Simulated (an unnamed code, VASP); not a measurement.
# One calculation of HgTe, two programs

```
CELL_PARAMETERS angstrom
0.00000 3.32480 3.24168
3.32480 0.00000 3.24168
3.32480 3.32480 0.00000
ATOMIC_POSITIONS crystal
Hg 0.00000 0.00000 0.00000
Te 0.75000 0.75000 0.75000
```

Change from the starting cell: strain +0.000 along x and y, -0.025 along z, atoms carried along.

Alike in both runs: task single point; functional PBE; k mesh 16 × 16 × 16; occupations gaussian, width 0.15 eV; no spin polarisation.

```csv
,VASP,unnamed code
version,VASP 6.6.1,unnamed code
potentials or method,"VASP PAW PBE potentials, release 64 (Hg, Te)","scalar-relativistic, plane waves, PAW"
plane-wave cutoff (eV),520,420
valence electrons in the cell,18,36
```

|  | VASP | unnamed code | unnamed code less VASP |
| --- | --- | --- | --- |
| gap on the k mesh at the Fermi level (eV) | none | none | - |
| pressure (GPa) | 1.0 | 0.9 | -0.03 |
| traceless stress, the component that is largest in VASP (GPa) | 0.23 | 0.23 | 0.000 |

A gap of «none» marks a metal or a gap that the smearing closes. With one functional, cell and mesh, what is left measures potentials, basis and numerics. VASP's potentials hold 18 valence electrons a cell and the unnamed code's 36, so a difference there can come from the potentials and not from the codes.

Spin-orbit coupling is off throughout.

Run times:

- unnamed code: 8.5 s of wall time on 2 threads of an AMD EPYC 9R45 (Zen 5), started by `dft run input.yaml --threads 2 --pin off --max-ram 5120MiB --backend cpu --events-out ev --progress --plain --runs-dir out`.

Each run was timed once on a shared host, so it is rough. A time includes anything else that the run computed. The unnamed code was a development build. These times show the scale of the cost.
